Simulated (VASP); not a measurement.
# AlN (Cc) in VASP: notebook

Runs on AlN. Level: LDA. Tasks: relaxation of the atoms.

Everything below comes from runs of VASP 6.6.1. Logs are shortened: lines on timing, memory, paths and dates and some standing lists are left out, and cuts for length are marked.

## (1) The cell of the first run

Symmetry: Cc, No. 9, monoclinic system. Conventional cell: a = 3.123 Å, b = 5.350 Å, c = 5.195 Å, α = 90.00°, β = 106.74°, γ = 90.00°. Within 2.3 Å of Al (site symmetry 1) lie 4 N at 1.75 to 2.04 Å. Within 2.3 Å of N (site symmetry 1) lie 4 Al at 1.75 to 2.04 Å.

## (2) Relaxation of the atoms, LDA (engineering shear strain xz -0.3000, normal strain along z +0.0400)

INCAR

```
ALGO = Normal ; EDIFF = 1E-6
EDIFFG = -0.01 ; ENCUT = 520
GGA = CA ; IBRION = 2
ISIF = 2 ; ISMEAR = 0
LASPH = True ; LCHARG = False
LREAL = False ; LWAVE = False
NELM = 60 ; NSW = 50
PREC = Accurate ; SIGMA = 0.05
```

KPOINTS

```
k-points
0
Gamma
  9 9 6
```

POSCAR

```
AlN
1.0
    3.0886152983      0.0000000000     -0.4632922947
   -1.5443076491      2.6748193108      0.2316461474
   -0.7415376399      0.0000000000      5.1413276366
Al N
2 2
Direct
    0.3333333333      0.6666666667      0.0015210172
    0.6666666667      0.3333333333      0.5015210172
    0.3333333333      0.6666666667      0.3834789828
    0.6666666667      0.3333333333      0.8834789828
```

Potentials or basis: VASP PAW LDA potentials, release 64 (Al, N).

Command:

```bash
> cat potpaw_LDA.64/Al/POTCAR potpaw_LDA.64/N/POTCAR > POTCAR
> mpirun -np 1 vasp_std > vasp.out
```

OUTCAR:

```text
EDIFF = 1E-6
   EDIFFG = -0.01
   ENCUT = 520
   GGA = CA
   IBRION = 2
   ISIF = 2
   ISMEAR = 0
   LASPH = True
   LREAL = False
   NELM = 60
   NSW = 50
   PREC = Accurate

 ion  position               nearest neighbor table
   1  0.333  0.667  0.002-   4 1.75   4 1.89   3 1.98   4 2.04   2 2.76   2 2.76   2 3.15   2 3.15

   2  0.667  0.333  0.502-   3 1.75   3 1.89   4 1.98   3 2.04   1 2.76   1 2.76   1 3.15   1 3.15

   3  0.333  0.667  0.383-   2 1.75   2 1.89   1 1.98   2 2.04
   4  0.667  0.333  0.883-   1 1.75   1 1.89   2 1.98   1 2.04

  LATTYP: Found a base centered monoclinic cell.
 ALAT       =     3.1231689373
 B/A-ratio  =     1.7128880086
 C/A-ratio  =     1.6632237187
 COS(beta)  =    -0.2879954080

  Lattice vectors:

 A1 = (   1.5443076491,  -2.6748193108,  -0.2316461474)
 A2 = (   1.5443076492,   2.6748193108,  -0.2316461473)
 A3 = (  -0.7415376399,   0.0000000000,   5.1413276366)

Analysis of symmetry for initial positions (statically):
=====================================================================
 Subroutine PRICEL returns:
 Original cell was already a primitive cell.

 Routine SETGRP: Setting up the symmetry group for a
 base centered monoclinic supercell.

 Subroutine GETGRP returns: Found  2 space group operations
 (whereof  1 operations were pure point group operations)
 out of a pool of  4 trial point group operations.

The static configuration has the point symmetry C_1 .
 The point group associated with its full space group is C_1h.

Analysis of symmetry for dynamics (positions and initial velocities):
=====================================================================
 Subroutine PRICEL returns:
 Original cell was already a primitive cell.

 Routine SETGRP: Setting up the symmetry group for a
 base centered monoclinic supercell.

 Subroutine GETGRP returns: Found  2 space group operations
 (whereof  1 operations were pure point group operations)
 out of a pool of  4 trial point group operations.

The dynamic configuration has the point symmetry C_1 .
 The point group associated with its full space group is C_1h.

 Subroutine INISYM returns: Found  2 space group operations
 (whereof  1 operations are pure point group operations),
 and found     1 'primitive' translations

----------------------------------------------------------------------------------------

                                     Primitive cell

  volume of cell :      41.5561

  direct lattice vectors                    reciprocal lattice vectors
     3.088615298  0.000000000 -0.463292295     0.330929210  0.186928514  0.047730175
    -1.544307649  2.674819311  0.231646147     0.000000000  0.373857029  0.000000000
    -0.741537640  0.000000000  5.141327637     0.029820499 -0.000000000  0.198803324

  length of vectors
     3.123168937  3.097289847  5.194528654     0.383059501  0.373857029  0.201027420

  position of ions in fractional coordinates (direct lattice)
     0.333333333  0.666666667  0.001521017
     0.666666667  0.333333333  0.501521017
     0.333333333  0.666666667  0.383478983
     0.666666667  0.333333333  0.883478983

  ion indices of the primitive-cell ions
   primitive index   ion index
                 1           1
                 2           2
                 3           3
                 4           4

----------------------------------------------------------------------------------------

 KPOINTS: k-points

Automatic generation of k-mesh.
 Grid dimensions read from file:
 generate k-points for:    9    9    6

 Generating k-lattice:

  Cartesian coordinates                     Fractional coordinates (reciprocal lattice)
     0.036769912  0.020769835  0.005303353     0.111111111 -0.000000000  0.000000000
     0.000000000  0.041539670  0.000000000     0.000000000  0.111111111  0.000000000
     0.004970083 -0.000000000  0.033133887     0.000000000  0.000000000  0.166666667

  Length of vectors
     0.042562167  0.041539670  0.033504570

  Shift w.r.t. Gamma in fractional coordinates (k-lattice)
     0.000000000  0.000000000  0.000000000

 Subroutine IBZKPT returns following result:
 ===========================================

 Found    140 irreducible k-points:

 Following reciprocal coordinates:
            Coordinates               Weight
  0.000000  0.000000  0.000000      1.000000
  0.111111 -0.000000  0.000000      4.000000
  0.222222 -0.000000  0.000000      4.000000
  0.333333  0.000000  0.000000      4.000000
  0.444444 -0.000000  0.000000      4.000000
  0.000000  0.111111  0.000000      2.000000
[... 16 lines left out ...]
  0.333333  0.333333  0.000000      2.000000
  0.000000  0.444444  0.000000      2.000000
 [... further k-points ...]
   k-points           NKPTS =    140   k-points in BZ     NKDIM =    140   number of bands    NBANDS=     12
   number of dos      NEDOS =    301   number of ions     NIONS =      4
   total plane-waves  NPLWV =  23040
   dimension x,y,z NGX =    24 NGY =   24 NGZ =   40
   dimension x,y,z NGXF=    48 NGYF=   48 NGZF=   80
   ions per type =               2   2
   NGX,Y,Z   is equivalent  to a cutoff of  12.78, 12.88, 12.80 a.u.
   NGXF,Y,Z  is equivalent  to a cutoff of  25.55, 25.76, 25.60 a.u.
 SYSTEM =  unknown system
   PREC   = accura    normal or accurate (medium, high low for compatibility)
   ISTART =      0    job   : 0-new  1-cont  2-samecut
   ICHARG =      2    charge: 1-file 2-atom 10-const
   ISPIN  =      1    spin polarized calculation?
   LNONCOLLINEAR =      F non collinear calculations
   LSORBIT =      F    spin-orbit coupling
   LASPH  =      T    aspherical Exc in radial PAW
   ENCUT  =  520.0 eV  38.22 Ry    6.18 a.u.   5.81  5.76  9.66*2*pi/ulx,y,z
   NELM   =     60;   NELMIN=  2; NELMDL= -5     # of ELM steps
   EDIFF  = 0.1E-05   stopping-criterion for ELM
   LREAL  =      F    real-space projection
   EDIFFG = -.1E-01   stopping-criterion for IOM
   NSW    =     50    number of steps for IOM
   IBRION =      2    ionic relax: 0-MD 1-quasi-New 2-CG
   NFREE  =      1    steps in history (QN), initial steepest desc. (CG)
   ISIF   =      2    stress and relaxation
   ISYM   =      2    0-nonsym 1-usesym 2-fastsym
   POTIM  = 0.5000    time-step for ionic-motion
   TEBEG  =    0.0;   TEEND  =   0.0 temperature during run
   PSTRESS=    0.0 pullay stress
   NELECT =      16.0000    total number of electrons
   NUPDOWN=      -1.0000    fix difference up-down
   EMIN   =  10.00;   EMAX   =-10.00  energy-range for DOS
   EFERMI =   0.00;   METHOD = LEGACY
   ISMEAR =     0;   SIGMA  =   0.05  broadening in eV -4-tet -1-fermi 0-gaus
   EFERMI_NEDOS =   21; number of points for ismear=-14 and -15
   IALGO  =     38    algorithm
   IMIX   =      4    mixing-type and parameters
     AMIX     =   0.40;   BMIX     =  1.00
     AMIX_MAG =   1.60;   BMIX_MAG =  1.00
  volume/ion in A,a.u.               =      10.39        70.11
  Fermi-wavevector in a.u.,A,eV,Ry     =   1.190977  2.250620 19.298852  1.418426
  Thomas-Fermi vector in A             =   2.327049
   LORBIT       =      0    0 simple, 1 ext, 2 COOP (PROOUT), +10 PAW based schemes
   GGA     = CA    functional components
   LHFCALC =     F    Hartree Fock is set to
   AEXX    =    0.0000 exact exchange contribution
   IVDW    =     0    specifies the selected vdW correction
   LEPSILON=     F    determine dielectric tensor
   LRPA    =     F    only Hartree local field effects (RPA)
 conjugate gradient relaxation of ions
 non-spin polarized calculation
 Gauss-broadening in eV      SIGMA  =   0.05
  energy-cutoff  :      520.00
  volume of cell :       41.56
 maximum number of plane-waves:      1132
   NGX = 11   NGY = 11   NGZ = 19

--------------------------------------- Ionic step        1  -------------------------------------------

 number of electron      15.9999998 magnetization

 Free energy of the ion-electron system (eV)
  ---------------------------------------------------
  ext. energy  EPLUGINS =         0.00000000
  ---------------------------------------------------
  free energy    TOTEN  =       -31.41862294 eV

  energy without entropy =      -31.41862294  energy(sigma->0) =      -31.41862294

------------------------ aborting loop because EDIFF is reached ----------------------------------------

  FORCE on cell =-STRESS in cart. coord.  units (eV):
  Direction    XX          YY          ZZ          XY          YZ          ZX
  --------------------------------------------------------------------------------------
  -------------------------------------------------------------------------------------
  Total        0.2310115      0.5743845     -0.8858369      0.0000000      0.0000000      8.9672232
  in kB        8.9065528     22.1451509    -34.1530674      0.0000000      0.0000000    345.7275069
  external PRESSURE =      -1.0337879 kB  Pullay stress =       0.0000000 kB
[... 95 lines left out ...]
  FREE ENERGIE OF THE ION-ELECTRON SYSTEM (eV)
  ---------------------------------------------------
  free  energy   TOTEN  =       -31.6782078154 eV

  energy  without entropy=      -31.6782078154  energy(sigma->0) =      -31.67820782

[... ionic steps 4 to 12 ...]

--------------------------------------- Ionic step       13  -------------------------------------------

 number of electron      16.0000002 magnetization

------------------------ aborting loop because EDIFF is reached ----------------------------------------
[... 71 lines left out ...]
--------------------------------------- Ionic step       15  -------------------------------------------

 number of electron      16.0000002 magnetization

 Free energy of the ion-electron system (eV)
  ---------------------------------------------------
  ext. energy  EPLUGINS =         0.00000000
  ---------------------------------------------------
  free energy    TOTEN  =       -31.70532810 eV

  energy without entropy =      -31.70532810  energy(sigma->0) =      -31.70532810

 E-fermi :   6.9613     XC(G=0): -11.3230

 val. band max:        6.7092578451   @ k =   0.0000   0.0000   0.0000
 cond. band min:       9.4931380228   @ k =   0.0000   0.0000   0.0000
 fundamental gap:      2.7838801777
 Fermi energy:         6.9613000184

 k-point     1 :       0.0000    0.0000    0.0000
  band No.  band energies     occupation
      1      -9.0069      2.00000
      2      -6.6902      2.00000
      3      -0.0650      2.00000
      4       5.0791      2.00000
      5       5.4996      2.00000
      6       5.5854      2.00000
      7       6.0387      2.00000
      8       6.7093      2.00000
      9       9.4931      0.00000
     10      12.4234      0.00000
     11      14.9826      0.00000
     12      16.6132      0.00000
[... 331 lines left out ...]
 k-point    24 :       0.0000    0.4444    0.0000
  band No.  band energies     occupation
      1      -6.9995      2.00000
      2      -6.1378      2.00000
      3       0.8659      2.00000
      4       1.7369      2.00000
      5       2.5516      2.00000
      6       3.9064      2.00000
      7       4.5602      2.00000
      8       5.4161      2.00000
      9      10.9308      0.00000
     10      11.7891      0.00000
     11      13.1288      0.00000
     12      14.8478      0.00000

 [... further k-points ...]

------------------------ aborting loop because EDIFF is reached ----------------------------------------

  FORCE on cell =-STRESS in cart. coord.  units (eV):
  Direction    XX          YY          ZZ          XY          YZ          ZX
  --------------------------------------------------------------------------------------
  -------------------------------------------------------------------------------------
  Total       -4.2533332     -0.1037684     -0.4263371     -0.0000000     -0.0000000      6.8940460
  in kB     -163.9854659     -4.0007453    -16.4372484     -0.0000000     -0.0000000    265.7970333
  external PRESSURE =     -61.4744865 kB  Pullay stress =       0.0000000 kB
[... 19 lines left out ...]
  FREE ENERGIE OF THE ION-ELECTRON SYSTEM (eV)
  ---------------------------------------------------
  free  energy   TOTEN  =       -31.7053280961 eV

  energy  without entropy=      -31.7053280961  energy(sigma->0) =      -31.70532810

 reached required accuracy - stopping structural energy minimisation
```

It took 2.1 min on 1 thread of Intel Xeon 6975P-C (Granite Rapids), shared host; peak memory 0.18 GiB.

Results:

* Free energy: -31.7053 eV
* Energy gained by relaxing: 71.7 meV/atom
* Ionic steps: 15
* Pressure after relaxing: -6.1 GPa
* Band gap on the k mesh: 2.78 eV

Forces in eV/Å, atoms in the order of the input:
```
Al   0.001  0.001  0.001
Al   0.001 -0.001  0.001
N   -0.001 -0.001 -0.001
N   -0.001  0.001 -0.001
```

Step by step:
```tsv
step	energy change (eV)	largest force (eV/Å)	pressure (GPa)
1	0.0000	2.4203	-0.10
2	-0.1330	1.5893	-6.09
3	-0.2596	0.5735	-5.04
4	-0.2807	0.1923	-6.12
5	-0.2808	0.1633	-6.06
6	-0.2829	0.0962	-6.08
7	-0.2842	0.1551	-6.12
8	-0.2856	0.1015	-6.11
9	-0.2865	0.0450	-6.05
10	-0.2866	0.0384	-6.06
11	-0.2867	0.0109	-6.11
12	-0.2867	0.0110	-6.12
13	-0.2867	0.0143	-6.13
14	-0.2867	0.0116	-6.12
15	-0.2867	0.0021	-6.15
```

Final structure:
```cif
data_structure
_symmetry_space_group_name_H-M 'P 1'
_symmetry_Int_Tables_number 1
_cell_length_a 3.1232
_cell_length_b 3.0973
_cell_length_c 5.1945
_cell_angle_alpha 81.651
_cell_angle_beta 106.738
_cell_angle_gamma 120.277
_cell_volume 41.56
loop_
_atom_site_label
_atom_site_type_symbol
_atom_site_fract_x
_atom_site_fract_y
_atom_site_fract_z
_atom_site_occupancy
Al1 Al 0.35037 0.66274 0.01082 1
Al2 Al 0.68764 0.33726 0.51082 1
N1 N 0.32561 0.68922 0.37418 1
N2 N 0.63638 0.31078 0.87418 1
```

Caveat: the cell differs from its parent crystal (engineering shear strain xz -0.3000, normal strain along z +0.0400).

## (3) Relaxation of the atoms, LDA (engineering shear strain xz -0.1000, normal strain along z +0.0267)

INCAR

```
SYSTEM = AlN
PREC     = Accurate       ! precision mode
ENCUT    = 520            ! plane-wave cutoff, eV
EDIFF    = 1E-7           ! SCF threshold, eV
ISMEAR   = 0              ! smearing method
SIGMA    = 0.05           ! smearing width, eV
LREAL    = .False.        ! projectors in reciprocal space
LASPH    = .True.         ! aspherical terms in the spheres
NELM     = 80             ! most SCF steps
ALGO     = Normal         ! electronic algorithm
ISIF     = 2              ! what is computed and relaxed
LWAVE    = .False.        ! write WAVECAR
LCHARG   = .False.        ! write CHGCAR
IBRION   = 2              ! ionic algorithm
NSW      = 50             ! ionic steps
EDIFFG   = -0.01          ! ionic threshold
```

KPOINTS

```
Automatic mesh
0
Gamma
  9 9 6
  0 0 0
```

POSCAR

```
AlN
1.0
    3.0886152983      0.0000000000     -0.1544307649
   -1.5443076491      2.6748193108      0.0772153825
   -0.2471792133      0.0000000000      5.0755779659
Al N
2 2
Direct
    0.3333333333      0.6666666667      0.0015210172
    0.6666666667      0.3333333333      0.5015210172
    0.3333333333      0.6666666667      0.3834789828
    0.6666666667      0.3333333333      0.8834789828
```

Potentials or basis: VASP PAW LDA potentials, release 64 (Al, N).

Command:

```bash
> cat potpaw_LDA.64/Al/POTCAR potpaw_LDA.64/N/POTCAR > POTCAR
> mpirun -np 1 vasp_std > vasp.out
```

Run time: 66 s. Hardware: 1 thread of Intel Xeon 6975P-C (Granite Rapids), shared host; peak memory 0.19 GiB.

Results (log left out):

```yaml
Free_energy: -32.6789 eV
Energy_gained_by_relaxing: 7.2 meV/atom
Ionic_steps: 6
Pressure_after_relaxing: -4.4 GPa
Largest_force_after_relaxing: 0.009 eV/Å
Band_gap_on_the_k_mesh: 3.94 eV
```

Forces in eV/Å, atoms in the order of the input:
```
Al   0.002 -0.009 -0.001
Al   0.002  0.009 -0.001
N   -0.002  0.009  0.001
N   -0.002 -0.009  0.001
```

Stress tensor (GPa, compression positive):
```
-3.54  0.00 10.50
 0.00 -1.68  0.00
10.50  0.00 -7.93
```

The path:
```
step  energy change (eV)  largest force (eV/Å)  pressure (GPa)
   1              0.0000                0.6683           -3.63
   2             -0.0225                0.3056           -4.56
   3             -0.0281                0.1079           -4.36
   4             -0.0289                0.0324           -4.39
   5             -0.0289                0.0164           -4.39
   6             -0.0289                0.0094           -4.38
```

Final structure:
```cif
data_structure
_symmetry_space_group_name_H-M 'P 1'
_symmetry_Int_Tables_number 1
_cell_length_a 3.0925
_cell_length_b 3.0896
_cell_length_c 5.0816
_cell_angle_alpha 87.176
_cell_angle_beta 95.650
_cell_angle_gamma 120.031
_cell_volume 41.83
loop_
_atom_site_label
_atom_site_type_symbol
_atom_site_fract_x
_atom_site_fract_y
_atom_site_fract_z
_atom_site_occupancy
Al1 Al 0.33948 0.66715 0.00442 1
Al2 Al 0.67233 0.33285 0.50442 1
N1 N 0.32824 0.66830 0.38058 1
N2 N 0.65994 0.33170 0.88058 1
```

Levels at points of the mesh, in eV from the valence-band top:
```
           k point  band 6  band 7  band 8  band 9  band 10  band 11
(0.00, 0.00, 0.00)   -0.54   -0.29    0.00    3.94     6.59     9.91
(0.00, 0.00, 0.50)   -0.72   -0.45   -0.45    6.20     6.20     9.87
```

Caveat: the cell differs from its parent crystal (engineering shear strain xz -0.1000, normal strain along z +0.0267). A k mesh can miss the band edges.

(Part 1 of 2 ends here.)
